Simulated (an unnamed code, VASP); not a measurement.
## One calculation of Mo, two programs

```xyz
3
Lattice="4.6551 0.0000 0.0000 -2.3276 4.0314 0.0000 0.0000 0.0000 2.5476" Properties=species:S:1:pos:R:3 pbc="T T T"
Mo   -2.3276    4.0314    2.5476
Mo    0.0000    2.6876    1.2738
Mo    2.3276    1.3438    1.2738
```

Alike in both runs: functional r2SCAN; k mesh 8 × 8 × 11; occupations fermi-dirac, width 0.1 eV; no spin polarisation.

The unnamed code relaxed the structure, and its values are those at the end. VASP's run is a single point on that final structure, the one shown.

|  | VASP | unnamed code |
| --- | --- | --- |
| version | VASP 6.6.1 | unnamed code |
| potentials or method | VASP PAW PBE potentials, release 64 (Mo_sv) | plane waves (500 eV) with PAW, scalar-relativistic |
| plane-wave cutoff (eV) | 520 | 500 |
| valence electrons in the cell | 42 | 42 |

|  | VASP | unnamed code | unnamed code less VASP |
| --- | --- | --- | --- |
| pressure (GPa) | 1.1 | 0.0 | -1.09 |

VASP's potentials were made for PBE, not for r2SCAN.

Run times:

|  | unnamed code | VASP |
| --- | --- | --- |
| wall time | 67 s | not given |
| run on | 1 thread | 1 core |
| processor | Intel Xeon Platinum 8259CL (Skylake/Cascade Lake) | Intel Xeon Platinum 8488C (Sapphire Rapids) |
| launch command | `dft run input.yaml --threads 1 --pin off --max-ram 3584MiB --backend cpu --events-out ev --progress --plain --runs-dir out` | `mpirun -np 1 vasp_std > vasp.out` |

Each run was timed once on a host shared with other jobs, which can slow it. The unnamed code's time covers its whole relaxation, of 6 steps. The unnamed code was a development build.
